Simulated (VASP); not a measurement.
Input of a VASP 6.6.1 run:

Contents of INCAR:

```
ALGO = Normal
EDIFF = 1E-7
ENCUT = 520
GGA = PS
ISIF = 2
ISMEAR = 0
LASPH = T
LCHARG = F
LREAL = F
LWAVE = F
NBANDS = 12
NELM = 100
PREC = Accurate
SIGMA = 0.15
```

Contents of KPOINTS:

```
k-points
0
Gamma
  18 18 18
```

File POSCAR:

```
Sc
1.0
    0.0000000000      2.3556437500      2.2705000000
    2.3556437500      0.0000000000      2.2705000000
    2.3556437500      2.3556437500      0.0000000000
Sc
1
Direct
    0.0000000000      0.0000000000      0.0000000000
```

Potentials or basis: VASP PAW PBE potentials, release 64 (Sc_sv).

Launch:

```bash
$ cat potpaw_PBE.64/Sc_sv/POTCAR > POTCAR
$ mpirun -np 1 vasp_std > vasp.out
```

**Question.** Predict the band gap on the k mesh.

**Answer.** Zero (an odd number of electrons rules out a gap without spin polarisation).

**Question.** Predict the pressure.

**Answer.** -3.2 GPa.

Stress tensor (GPa, compression positive):
```
-3.47  0.00  0.00
 0.00 -3.47  0.00
 0.00  0.00 -2.53
```

Caveat: the cell differs from its parent crystal (strain +0.0375 x Voigt [1, 1, 0, 0, 0, 0]); the cell stands under tension; the PAW data sets were made with another functional, which shifts forces and pressure a little.

Time and hardware: the PBEsol single point behind this took 42 s (wall time) on one MPI rank of Intel Xeon 6975P-C (Granite Rapids). The host was shared with other jobs, which can slow a run.
